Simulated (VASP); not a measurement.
# AlC in VASP: further runs

Aim: see how the results for AlC move with the level of theory and the settings. Levels: PBE+D3(BJ), PBE. Tasks: single point.

All numbers are computed with VASP 6.6.1; they aren't measurements. Logs are shortened: lines on timing, memory, paths and dates and some standing lists are left out, and cuts for length are marked.

**1. The cell of the first run**

The structure is cubic, space group Pm-3m (No. 221). The conventional cell has a = 2.696 Å, b = 2.696 Å, c = 2.696 Å, α = 90.00°, β = 90.00°, γ = 90.00°. Within 3.1 Å of Al (site symmetry m-3m) lie 8 C at 2.33 Å and 6 Al at 2.70 Å. C (site symmetry m-3m) has 8 Al at 2.33 Å and 6 C at 2.70 Å within 3.1 Å.

**2. Single point, PBE+D3(BJ)**

INCAR

```
SYSTEM = AlC
ALGO = Normal ; EDIFF = 1E-6
ENCUT = 600 ; GGA = PE
GGA_COMPAT = .FALSE. ; ISIF = 2
ISMEAR = 0 ; IVDW = 12
LASPH = .TRUE. ; LCHARG = .TRUE.
LELF = .TRUE. ; LREAL = .FALSE.
LVHAR = .TRUE. ; LWAVE = .FALSE.
NBANDS = 10 ; NELM = 120
PREC = Accurate ; SIGMA = 0.1
```

KPOINTS

```
k-points
0
G
  20 20 20
  0 0 0
```

POSCAR

```
AlC
1.0
    2.6961649214      0.0000000000      0.0000000000
    0.0000000000      2.6961649214      0.0000000000
    0.0000000000      0.0000000000      2.6961649214
Al C
1 1
Direct
    0.5000000000      0.5000000000      0.5000000000
    0.0000000000      0.0000000000      0.0000000000
```

Potentials or basis: VASP PAW PBE potentials, release 64 (Al, C).

Started as:

```sh
$ cat potpaw_PBE.64/Al/POTCAR potpaw_PBE.64/C/POTCAR > POTCAR
$ mpirun -np 1 vasp_std > vasp.out
```

OUTCAR:

```text
SYSTEM = AlC
   EDIFF = 1E-6
   ENCUT = 600
   GGA = PE
   ISIF = 2
   ISMEAR = 0
   IVDW = 12
   LASPH = .TRUE.
   LREAL = .FALSE.
   NELM = 120
   PREC = Accurate
 IVDW          = 12

 ion  position               nearest neighbor table
   1  0.500  0.500  0.500-   2 2.33   2 2.33   2 2.33   2 2.33   2 2.33   2 2.33   2 2.33   2 2.33

   2  0.000  0.000  0.000-   1 2.33   1 2.33   1 2.33   1 2.33   1 2.33   1 2.33   1 2.33   1 2.33

  LATTYP: Found a simple cubic cell.
 ALAT       =     2.6961649214

  Lattice vectors:

 A1 = (   2.6961649214,   0.0000000000,   0.0000000000)
 A2 = (   0.0000000000,   2.6961649214,   0.0000000000)
 A3 = (   0.0000000000,   0.0000000000,   2.6961649214)

Analysis of symmetry for initial positions (statically):
=====================================================================
 Subroutine PRICEL returns:
 Original cell was already a primitive cell.

 Routine SETGRP: Setting up the symmetry group for a
 simple cubic supercell.

 Subroutine GETGRP returns: Found 48 space group operations
 (whereof 48 operations were pure point group operations)
 out of a pool of 48 trial point group operations.

The static configuration has the point symmetry O_h .

Analysis of symmetry for dynamics (positions and initial velocities):
=====================================================================
 Subroutine PRICEL returns:
 Original cell was already a primitive cell.

 Routine SETGRP: Setting up the symmetry group for a
 simple cubic supercell.

 Subroutine GETGRP returns: Found 48 space group operations
 (whereof 48 operations were pure point group operations)
 out of a pool of 48 trial point group operations.

The dynamic configuration has the point symmetry O_h .

 Subroutine INISYM returns: Found 48 space group operations
 (whereof 48 operations are pure point group operations),
 and found     1 'primitive' translations

----------------------------------------------------------------------------------------

                                     Primitive cell

  volume of cell :      19.5992

  direct lattice vectors                    reciprocal lattice vectors
     2.696164921  0.000000000  0.000000000     0.370897193  0.000000000  0.000000000
     0.000000000  2.696164921  0.000000000     0.000000000  0.370897193  0.000000000
     0.000000000  0.000000000  2.696164921     0.000000000  0.000000000  0.370897193

  length of vectors
     2.696164921  2.696164921  2.696164921     0.370897193  0.370897193  0.370897193

  position of ions in fractional coordinates (direct lattice)
     0.500000000  0.500000000  0.500000000
     0.000000000  0.000000000  0.000000000

  ion indices of the primitive-cell ions
   primitive index   ion index
                 1           1
                 2           2

----------------------------------------------------------------------------------------

 KPOINTS: k-points

Automatic generation of k-mesh.
 Grid dimensions read from file:
 generate k-points for:   20   20   20

 Generating k-lattice:

  Cartesian coordinates                     Fractional coordinates (reciprocal lattice)
     0.018544860  0.000000000  0.000000000     0.050000000  0.000000000  0.000000000
     0.000000000  0.018544860  0.000000000     0.000000000  0.050000000  0.000000000
     0.000000000  0.000000000  0.018544860     0.000000000  0.000000000  0.050000000

  Length of vectors
     0.018544860  0.018544860  0.018544860

  Shift w.r.t. Gamma in fractional coordinates (k-lattice)
     0.000000000  0.000000000  0.000000000

 Subroutine IBZKPT returns following result:
 ===========================================

 Found    286 irreducible k-points:

 Following reciprocal coordinates:
            Coordinates               Weight
  0.000000  0.000000  0.000000      1.000000
  0.050000  0.000000  0.000000      6.000000
  0.100000  0.000000  0.000000      6.000000
  0.150000  0.000000  0.000000      6.000000
  0.200000  0.000000  0.000000      6.000000
  0.250000  0.000000  0.000000      6.000000
[... 16 lines left out ...]
  0.150000  0.100000  0.000000     24.000000
  0.200000  0.100000  0.000000     24.000000
 [... further k-points ...]
   k-points           NKPTS =    286   k-points in BZ     NKDIM =    286   number of bands    NBANDS=     10
   number of dos      NEDOS =    301   number of ions     NIONS =      2
   total plane-waves  NPLWV =  13824
   dimension x,y,z NGX =    24 NGY =   24 NGZ =   24
   dimension x,y,z NGXF=    48 NGYF=   48 NGZF=   48
   ions per type =               1   1
   NGX,Y,Z   is equivalent  to a cutoff of  14.80, 14.80, 14.80 a.u.
   NGXF,Y,Z  is equivalent  to a cutoff of  29.60, 29.60, 29.60 a.u.
 SYSTEM =  AlC
   PREC   = accura    normal or accurate (medium, high low for compatibility)
   ISTART =      0    job   : 0-new  1-cont  2-samecut
   ICHARG =      2    charge: 1-file 2-atom 10-const
   ISPIN  =      1    spin polarized calculation?
   LNONCOLLINEAR =      F non collinear calculations
   LSORBIT =      F    spin-orbit coupling
   LASPH  =      T    aspherical Exc in radial PAW
   ENCUT  =  600.0 eV  44.10 Ry    6.64 a.u.   5.38  5.38  5.38*2*pi/ulx,y,z
   NELM   =    120;   NELMIN=  2; NELMDL= -5     # of ELM steps
   EDIFF  = 0.1E-05   stopping-criterion for ELM
   LREAL  =      F    real-space projection
   EDIFFG = 0.1E-04   stopping-criterion for IOM
   NSW    =      0    number of steps for IOM
   IBRION =     -1    ionic relax: 0-MD 1-quasi-New 2-CG
   NFREE  =      0    steps in history (QN), initial steepest desc. (CG)
   ISIF   =      2    stress and relaxation
   ISYM   =      2    0-nonsym 1-usesym 2-fastsym
   POTIM  = 0.5000    time-step for ionic-motion
   TEBEG  =    0.0;   TEEND  =   0.0 temperature during run
   PSTRESS=    0.0 pullay stress
   NELECT =       7.0000    total number of electrons
   NUPDOWN=      -1.0000    fix difference up-down
   EMIN   =  10.00;   EMAX   =-10.00  energy-range for DOS
   EFERMI =   0.00;   METHOD = LEGACY
   ISMEAR =     0;   SIGMA  =   0.10  broadening in eV -4-tet -1-fermi 0-gaus
   EFERMI_NEDOS =   21; number of points for ismear=-14 and -15
   IALGO  =     38    algorithm
   IMIX   =      4    mixing-type and parameters
     AMIX     =   0.40;   BMIX     =  1.00
     AMIX_MAG =   1.60;   BMIX_MAG =  1.00
  volume/ion in A,a.u.               =       9.80        66.13
  Fermi-wavevector in a.u.,A,eV,Ry     =   1.161523  2.194960 18.356098  1.349135
  Thomas-Fermi vector in A             =   2.298094
   LORBIT       =      0    0 simple, 1 ext, 2 COOP (PROOUT), +10 PAW based schemes
   GGA     = PE    functional components
   LHFCALC =     F    Hartree Fock is set to
   AEXX    =    0.0000 exact exchange contribution
   IVDW    =    12    specifies the selected vdW correction
   LEPSILON=     F    determine dielectric tensor
   LRPA    =     F    only Hartree local field effects (RPA)
 non-spin polarized calculation
 Gauss-broadening in eV      SIGMA  =   0.10
  energy-cutoff  :      600.00
  volume of cell :       19.60
 maximum number of plane-waves:       672
 NGX is ok and might be reduce to    24

 number of electron       7.0000000 magnetization

 Free energy of the ion-electron system (eV)
  ---------------------------------------------------
  ext. energy  EPLUGINS =         0.00000000
  ---------------------------------------------------
  free energy    TOTEN  =       -10.34219659 eV

  energy without entropy =      -10.33739795  energy(sigma->0) =      -10.33979727

 E-fermi :   9.8402     XC(G=0): -11.7153

 val. band max:        9.8367224457   @ k =   0.2500   0.0500   0.0000
 cond. band min:       9.8412225649   @ k =   0.2500   0.0500   0.0500
 fundamental gap:      0.0045001192
 Fermi energy:         9.8402455100

 k-point     1 :       0.0000    0.0000    0.0000
  band No.  band energies     occupation
      1      -5.8709      2.00000
      2       9.6034      1.99919
      3       9.6034      1.99919
      4       9.6034      1.99919
      5      13.5395      0.00000
      6      15.6696      0.00000
      7      15.6696      0.00000
      8      25.3180      0.00000
      9      25.3180      0.00000
     10      25.3180      0.00000

 k-point     2 :       0.0500    0.0000    0.0000
  band No.  band energies     occupation
      1      -5.8266      2.00000
      2       9.1834      2.00000
      3       9.6299      1.99707
      4       9.6299      1.99707
      5      13.6961      0.00000
      6      15.7182      0.00000
      7      15.9719      0.00000
      8      25.1910      0.00000
      9      25.1910      0.00000
     10      25.2836      0.00000

 k-point     3 :       0.1000    0.0000    0.0000
  band No.  band energies     occupation
      1      -5.6937      2.00000
      2       8.2036      2.00000
      3       9.7085      1.93756
      4       9.7085      1.93756
      5      13.9717      0.00000
      6      15.8636      0.00000
      7      16.7701      0.00000
      8      24.8213      0.00000
      9      24.8213      0.00000
     10      25.2167      0.00000

 k-point     4 :       0.1500    0.0000    0.0000
  band No.  band energies     occupation
      1      -5.4736      2.00000
      2       7.0124      2.00000
      3       9.8352      1.05732
      4       9.8352      1.05732
      5      14.2411      0.00000
      6      16.1048      0.00000
      7      17.7625      0.00000
      8      24.2482      0.00000
      9      24.2482      0.00000
     10      25.2252      0.00000

 k-point     5 :       0.2000    0.0000    0.0000
  band No.  band energies     occupation
      1      -5.1685      2.00000
      2       5.7709      2.00000
      3      10.0028      0.02147
      4      10.0028      0.02147
      5      14.5251      0.00000
      6      16.4396      0.00000
      7      18.6271      0.00000
      8      23.5419      0.00000
      9      23.5419      0.00000
     10      25.4824      0.00000

 k-point     6 :       0.2500    0.0000    0.0000
  band No.  band energies     occupation
      1      -4.7824      2.00000
      2       4.5488      2.00000
      3      10.2008      0.00000
      4      10.2008      0.00000
      5      14.8432      0.00000
      6      16.8639      0.00000
      7      19.1311      0.00000
      8      22.7849      0.00000
      9      22.7849      0.00000
     10      26.1547      0.00000
[... 183 lines left out ...]
 k-point    21 :       0.5000    0.0500    0.0000
  band No.  band energies     occupation
      1      -2.5275      2.00000
      2       0.3851      2.00000
      3      10.6945      0.00000
      4      10.9870      0.00000
      5      16.5966      0.00000
      6      17.6885      0.00000
      7      18.8652      0.00000
      8      20.5072      0.00000
      9      21.5242      0.00000
     10      22.8719      0.00000

 k-point    22 :       0.1000    0.1000    0.0000
  band No.  band energies     occupation
      1      -5.5171      2.00000
      2       8.2986      2.00000
      3       8.3666      2.00000
      4       9.8137      1.29259
      5      14.4759      0.00000
      6      16.5440      0.00000
      7      17.1894      0.00000
      8      23.9304      0.00000
      9      24.5152      0.00000
     10      25.5948      0.00000

 k-point    23 :       0.1500    0.1000    0.0000
  band No.  band energies     occupation
      1      -5.2977      2.00000
      2       7.1521      2.00000
      3       8.4898      2.00000
      4       9.9403      0.15692
      5      14.7716      0.00000
      6      16.8202      0.00000
      7      17.9575      0.00000
      8      23.3355      0.00000
      9      24.1019      0.00000
     10      25.7631      0.00000

 k-point    24 :       0.2000    0.1000    0.0000
  band No.  band energies     occupation
      1      -4.9937      2.00000
      2       5.9197      2.00000
      3       8.6990      2.00000
      4      10.1079      0.00015
      5      15.0656      0.00000
      6      17.0150      0.00000
      7      18.6677      0.00000
      8      22.8422      0.00000
      9      23.5238      0.00000
     10      26.0470      0.00000

 [... further k-points ...]

------------------------ aborting loop because EDIFF is reached ----------------------------------------

 Edisp (eV)   -0.58160

 E8    (eV) :    -0.2322

  FORCE on cell =-STRESS in cart. coord.  units (eV):
  Direction    XX          YY          ZZ          XY          YZ          ZX
  --------------------------------------------------------------------------------------
  -------------------------------------------------------------------------------------
  Total      -0.60616    -0.60616    -0.60616    -0.00000    -0.00000    -0.00000
  in kB     -49.55199   -49.55199   -49.55199    -0.00000    -0.00000    -0.00000
  external pressure =      -49.55 kB  Pullay stress =        0.00 kB

 VOLUME and BASIS-vectors are now :
 -----------------------------------------------------------------------------
  energy-cutoff  :      600.00
  volume of cell :       19.60
      direct lattice vectors                 reciprocal lattice vectors
     2.696164921  0.000000000  0.000000000     0.370897193  0.000000000  0.000000000
     0.000000000  2.696164921  0.000000000     0.000000000  0.370897193  0.000000000
     0.000000000  0.000000000  2.696164921     0.000000000  0.000000000  0.370897193

 POSITION                                       TOTAL-FORCE (eV/Angst)
 -----------------------------------------------------------------------------------
      1.34808      1.34808      1.34808         0.000000      0.000000      0.000000
      0.00000      0.00000      0.00000         0.000000      0.000000      0.000000
 -----------------------------------------------------------------------------------
    total drift:                               -0.000000      0.000000      0.000000

  FREE ENERGIE OF THE ION-ELECTRON SYSTEM (eV)
  ---------------------------------------------------
  free  energy   TOTEN  =       -10.9237917025 eV

  energy  without entropy=      -10.9189930686  energy(sigma->0) =      -10.92139239
```

It took 31 s on 1 thread of Intel Xeon 8481C, shared host; peak memory 0.19 GiB.

What came out:

```
Free energy                : -10.9238 eV
Pressure                   : -5.0 GPa
Band gap on the k mesh     : zero (an odd number of electrons rules out a gap without spin polarisation)
Dispersion energy per atom : -0.291 eV
```

Caveat: the cell stands under tension; an odd number of electrons without spin polarisation forces a metal; a magnetic or distorted state may lie lower.

**3. Single point, PBE**

This run uses another cell than the first one, of 9.75 Å³/atom.

INCAR

```
SYSTEM = AlC
PREC = Accurate
ENCUT = 600
EDIFF = 1E-6
ISMEAR = 0
SIGMA = 0.1
LREAL = .False.
LASPH = .True.
NELM = 120
ALGO = Normal
ISIF = 2
LWAVE = .False.
LCHARG = .False.
GGA = PE
NBANDS = 10
GGA_COMPAT = .False.
```

KPOINTS

```
regular mesh
0
Gamma
  6 6 6
  0 0 0
```

POSCAR

```
AlC
1.0
    2.7044804847      0.0000000000      0.0000000000
    0.0000000000      2.7044804847      0.0000000000
    0.0000000000      0.0000000000      2.6658373452
Al C
1 1
Direct
    0.5000000000      0.5000000000      0.5000000000
    0.0000000000      0.0000000000      0.0000000000
```

Potentials or basis: VASP PAW PBE potentials, release 64 (Al, C).

Started as:

```sh
$ cat potpaw_PBE.64/Al/POTCAR potpaw_PBE.64/C/POTCAR > POTCAR
$ mpirun -np 1 vasp_std > vasp.out
```

Wall time 4.4 s (1 thread of Intel Xeon 8481C, shared host); peak memory 0.13 GiB.

The run converged. Its results:

| Item | Value |
| --- | --- |
| Free energy | -10.3859 eV |
| Pressure | -0.1 GPa |
| Band gap on the k mesh | zero (an odd number of electrons rules out a gap without spin polarisation) |

Stress tensor (GPa, compression positive):
```
 0.03  0.00  0.00
 0.00  0.03  0.00
 0.00  0.00 -0.23
```

Levels at points of the mesh, in eV from the Fermi level:
```
           k point  band 1  band 2  band 3  band 4  band 5  band 6
(0.00, 0.00, 0.00)  -15.83   -0.41   -0.41   -0.06    3.65    5.63
(0.50, 0.00, 0.00)  -12.54   -9.65    0.95    1.25    6.64    8.38
(0.50, 0.50, 0.00)   -9.74   -6.60   -6.60   -2.12    2.49   10.44
(0.00, 0.00, 0.50)  -12.42   -9.54    1.02    1.02    6.39    8.37
(0.50, 0.00, 0.50)   -9.60   -6.53   -6.51   -1.90    2.32   10.08
(0.50, 0.50, 0.50)   -7.06   -3.96   -3.89   -3.89    0.88    1.01
```

Caveat: the k points lie up to 0.39 Å⁻¹ apart, too coarse for converged energies and pressures of a metal; an odd number of electrons without spin polarisation forces a metal; a magnetic or distorted state may lie lower.

The gap in the log of VASP goes by the Fermi energy; the results here count the filled bands.